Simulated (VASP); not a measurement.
Wanted: the native input for a VASP 6.6.1 run.

```
Task                   : relaxation of cell and atoms
Functional             : LDA
Potentials or basis    : VASP PAW LDA potentials, release 64 (Os)
Cutoff                 : 600 eV
k mesh                 : 16 × 16 × 16
Occupations            : gaussian, width 0.1 eV
Spin                   : no spin polarisation
Dipole correction      : no
Further INCAR settings : ALGO = Normal; EDIFF = 1e-07; IBRION = 2; EDIFFG = -0.002; NSW = 100; ISIF = 3
```

The structure of Os lies in POSCAR:

```
Os
1.0
   -1.5182944859      1.5182944859      1.5182944859
    1.5182944859     -1.5182944859      1.5182944859
    1.5182944859      1.5182944859     -1.5182944859
Os
1
Direct
    0.0000000000      0.0000000000      0.0000000000
```

This isn't the form of Os at room conditions, which is hcp.

These files were run (other wordings do the same):

INCAR

```
PREC = Accurate
ENCUT = 600
EDIFF = 1E-7
ISMEAR = 0
SIGMA = 0.1
LREAL = False
LASPH = True
NELM = 120
ALGO = Normal
ISIF = 3
LWAVE = False
LCHARG = False
GGA = CA
IBRION = 2
NSW = 100
EDIFFG = -0.002
GGA_COMPAT = False
NELMIN = 4
```

KPOINTS

```
regular mesh
0
Gamma
  16 16 16
```

Potentials or basis: VASP PAW LDA potentials, release 64 (Os).

Run with:

```console
$ cat potpaw_LDA.64/Os/POTCAR > POTCAR
$ mpirun -np 1 vasp_std > vasp.out
```

It gave:

```yaml
Relaxed_volume: 14.19 Å³/atom
Relaxed_cell: a = 2.642 Å, b = 2.642 Å, c = 2.642 Å, α = 109.47°, β = 109.47°, γ = 109.47°
Space_group_after_relaxing_to_0.1_Å: Im-3m (No. 229)
Energy_gained_by_relaxing: 3.3 meV/atom
Ionic_steps: 4
Pressure_after_relaxing: 0.0 GPa
Band_gap_on_the_k_mesh: zero (bands 4 and 5 overlap by 4.58 eV)
```

Caveat: spin-orbit coupling is left out, which moves the levels of the heavy elements.

Run time: 32 s on 1 thread of Intel Xeon 8259CL, with other jobs on the host, peak memory 0.16 GiB.
